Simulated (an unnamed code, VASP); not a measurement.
**One calculation of Au, two programs**

```
Au
1.0
     0.00000    1.98413    2.01482
     1.98413    0.00000    2.01482
     1.98413    1.98413    0.00000
Au
1
Direct
  0.00000 0.00000 0.00000
```

Change from the starting cell: strain -0.030 along x and y, -0.015 along z, atoms carried along.

Alike in both runs: task single point; functional r2SCAN; k mesh 20 × 20 × 20; no spin polarisation.

|  | VASP | unnamed code |
| --- | --- | --- |
| version | VASP 6.6.1 | unnamed code |
| potentials or method | VASP PAW PBE potentials, release 64 (Au) | scalar-relativistic, plane waves, PAW |
| plane-wave cutoff (eV) | 520 | 500 |
| occupations | methfessel-paxton of order 1, width 0.4 eV | cold, width 0.4 eV |
| valence electrons in the cell | 11 | 19 |

```tsv
	VASP	unnamed code	unnamed code less VASP
gap on the k mesh at the Fermi level (eV)	none	none	-
pressure (GPa)	21.4	20.7	-0.62
traceless stress, the component that is largest in VASP (GPa)	-0.46	-0.36	+0.093
```

VASP's potentials were made for PBE, not for r2SCAN. A gap of «none» marks a metal or a gap that the smearing closes. VASP's potentials hold 11 valence electrons a cell and the unnamed code's 19, so a difference there can come from the potentials and not from the codes.

Spin-orbit coupling is off throughout.

Run times:

|  | VASP | unnamed code |
| --- | --- | --- |
| wall time | not given | 41 s |
| run on | 1 core | 1 thread |
| processor | Intel Xeon Platinum 8488C (Sapphire Rapids) | AMD EPYC (Zen 3) |
| launch command | `mpirun -np 1 vasp_std > vasp.out` | `dft run input.yaml --threads 1 --pin off --max-ram 2560MiB --backend cpu --events-out ev --progress --plain --runs-dir out` |

Each time is that of a single run on a shared host, so it is rough. A run may also have computed things that aren't shown. The unnamed code was a development build.
